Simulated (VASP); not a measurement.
A run of VASP 6.6.1 is set up as follows.

INCAR

```
SYSTEM = Sr3Hf2Ge9O9
ALGO = Normal
EDIFF = 1E-6
ENCUT = 520
GGA_COMPAT = .FALSE.
ISIF = 2
ISMEAR = 0
LASPH = .TRUE.
LCHARG = .FALSE.
LREAL = .FALSE.
LWAVE = .FALSE.
NBANDS = 132
NELM = 120
PREC = Accurate
SIGMA = 0.05
```

KPOINTS

```
k-points
0
G
  5 5 2
  0 0 0
```

File POSCAR:

```
Sr3Hf2Ge9O9
1.0
    3.9750346025      0.0000000000      0.0000000000
    0.0000000000      3.9750346025      0.0000000000
    0.0000000000      0.0000000000     22.9173230507
O Ge Sr Hf
9 9 3 2
Direct
    0.5000000000      0.0000000000      0.0072700791
    0.0000000000      0.5000000000      0.5134255649
    0.0000000000      0.0000000000      0.5806042130
    0.5000000000      0.0000000000      0.6625779797
    0.0000000000      0.5000000000      0.6799853218
    0.0000000000      0.0000000000      0.7603478220
    0.5000000000      0.0000000000      0.8407103222
    0.0000000000      0.5000000000      0.8581176644
    0.0000000000      0.0000000000      0.9400914310
    0.0000000000      0.0000000000      0.0204421411
    0.0000000000      0.5000000000      0.0792005848
    0.5000000000      0.5000000000      0.1386985170
    0.5000000000      1.0000000000      0.1995525771
    0.0000000000      0.0000000000      0.2603478220
    0.0000000000      0.5000000000      0.3211430669
    0.5000000000      0.5000000000      0.3819971271
    0.5000000000      0.0000000000      0.4414950592
    0.0000000000      0.0000000000      0.5002535029
    0.5000000000      0.5000000000      0.5816085972
    0.5000000000      0.5000000000      0.7603478220
    0.5000000000      0.5000000000      0.9390870468
    0.0000000000      0.0000000000      0.6707748643
    0.0000000000      0.0000000000      0.8499207797
```

Potentials or basis: VASP PAW LDA potentials, release 64 (O, Ge_d, Sr_sv, Hf_pv).

The run is started by

```sh
$ cat potpaw_LDA.64/O/POTCAR potpaw_LDA.64/Ge_d/POTCAR potpaw_LDA.64/Sr_sv/POTCAR potpaw_LDA.64/Hf_pv/POTCAR > POTCAR
$ mpirun -np 1 vasp_std > vasp.out
```

(1) Estimate the band gap on the k mesh.

(2) Predict the largest force.

(3) Predict the pressure.

## Answers

(1) 0.28 eV.

(2) 0.243 eV/Å.

(3) 2.0 GPa.

Caveat: spin-orbit coupling is left out, which moves the levels of the heavy elements.

Timing: the LDA single point behind this (23 atoms in its input) took 37 min of wall time on one MPI rank of Intel Xeon 8259CL. The host was shared, so the time is rough.
